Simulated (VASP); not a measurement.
A run of VASP 6.6.1:

File INCAR:

```
SYSTEM = Co
PREC     = Accurate       ! precision mode
ENCUT    = 600            ! plane-wave cutoff, eV
EDIFF    = 1E-6           ! SCF threshold, eV
ISMEAR   = -1             ! smearing method
SIGMA    = 0.1            ! smearing width, eV
LREAL    = .FALSE.        ! projectors in reciprocal space
LASPH    = .TRUE.         ! aspherical terms in the spheres
NELM     = 200            ! most SCF steps
ALGO     = Normal         ! electronic algorithm
ISIF     = 2              ! what is computed and relaxed
LWAVE    = .FALSE.        ! write WAVECAR
LCHARG   = .FALSE.        ! write CHGCAR
ISPIN    = 2              ! spin polarisation
MAGMOM   = 1.81 1.81      ! initial moments
LORBIT   = 11             ! projections on sites
LMAXMIX  = 4              ! l up to which the mixer works
GGA      = PE             ! functional
NBANDS   = 20             ! bands
GGA_COMPAT= .FALSE.
```

KPOINTS

```
regular mesh
0
G
  9 9 6
  0 0 0
```

Contents of POSCAR:

```
Co
1.0
    2.5000000000      0.0000000000      0.0000000000
   -1.2500000000      2.1650635095      0.0000000000
    0.0000000000      0.0000000000      4.0400000000
Co
2
Direct
    0.3333333330      0.6666666670      0.2500000000
    0.6666666670      0.3333333330      0.7500000000
```

Potentials or basis: VASP PAW PBE potentials, release 64 (Co).

The run is started by

```sh
$ cat potpaw_PBE.64/Co/POTCAR > POTCAR
$ mpirun -np 1 vasp_std > vasp.out
```

Hardware: 1 thread of Intel(R) Xeon(R) Processor (Emerald Rapids), with other jobs on the host.

Problem. How long does it take, and how much memory?

Solution. Wall time 80 s on 1 thread of Intel(R) Xeon(R) Processor (Emerald Rapids), with other jobs on the host, peak memory 0.17 GiB. Counts: scf iterations 13, k points 48.
